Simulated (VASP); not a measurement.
Input of a VASP 6.6.1 run:

Contents of POSCAR:

```
NiO
1.0
    0.0000000000      2.0913095100      2.0913095100
    2.0913095100      0.0000000000      2.0913095100
    2.0913095100      2.0913095100      0.0000000000
Ni O
1 1
Direct
    0.0000000000      0.0000000000      0.0000000000
    0.5000000000      0.5000000000      0.5000000000
```

Contents of INCAR.step1:

```
SYSTEM = NiO
ALGO = Normal
EDIFF = 1E-5
ENCUT = 580
GGA = PE
GGA_COMPAT = .FALSE.
ISIF = 2
ISMEAR = -1
ISPIN = 2
LASPH = .TRUE.
LMAXMIX = 4
LORBIT = 11
LREAL = .FALSE.
LWAVE = .TRUE.
MAGMOM = 1 0
NBANDS = 23
NELM = 200
PREC = Accurate
SIGMA = 0.05
```

File INCAR.step2:

```
SYSTEM = NiO
AEXX = 0.25
ALGO = Normal
EDIFF = 1E-6
ENCUT = 580
GGA_COMPAT = .FALSE.
ISIF = 2
ISMEAR = -1
ISPIN = 2
ISTART = 1
LASPH = .TRUE.
LCHARG = .TRUE.
LELF = .TRUE.
LHFCALC = .TRUE.
LMAXMIX = 4
LMIXTAU = .TRUE.
LORBIT = 11
LREAL = .FALSE.
LVHAR = .TRUE.
LWAVE = .FALSE.
MAGMOM = 1 0
METAGGA = R2SCAN
NBANDS = 23
NELM = 200
PREC = Accurate
PRECFOCK = Normal
SIGMA = 0.05
```

Contents of KPOINTS:

```
k-points
0
G
  6 6 6
  0 0 0
```

Potentials or basis: VASP PAW PBE potentials, release 64 (Ni_sv_GW, O).

Run with:

```console
$ cat potpaw_PBE.64/Ni_sv_GW/POTCAR potpaw_PBE.64/O/POTCAR > POTCAR
$ cp INCAR.step1 INCAR
$ mpirun -np 1 vasp_std > vasp.out
$ cp INCAR.step2 INCAR
$ mpirun -np 1 vasp_std > vasp.out
```

Question: Predict the pressure.

Answer: -5.1 GPa.

Question: Estimate the site moments.

Answer: Ni +1.79; O +0.20 μB.

Caveat: the k points lie up to 0.43 Å⁻¹ apart; the PAW data sets were made with another functional, which shifts forces and pressure a little; a cell with one magnetic atom can't hold antiferromagnetic order, which such compounds often take.

The r2SCAN0 single point behind this (2 atoms in its input) needed 88 min (wall time) on one MPI rank of Intel Xeon 6975P-C (Granite Rapids). The host was shared, so the time is rough.
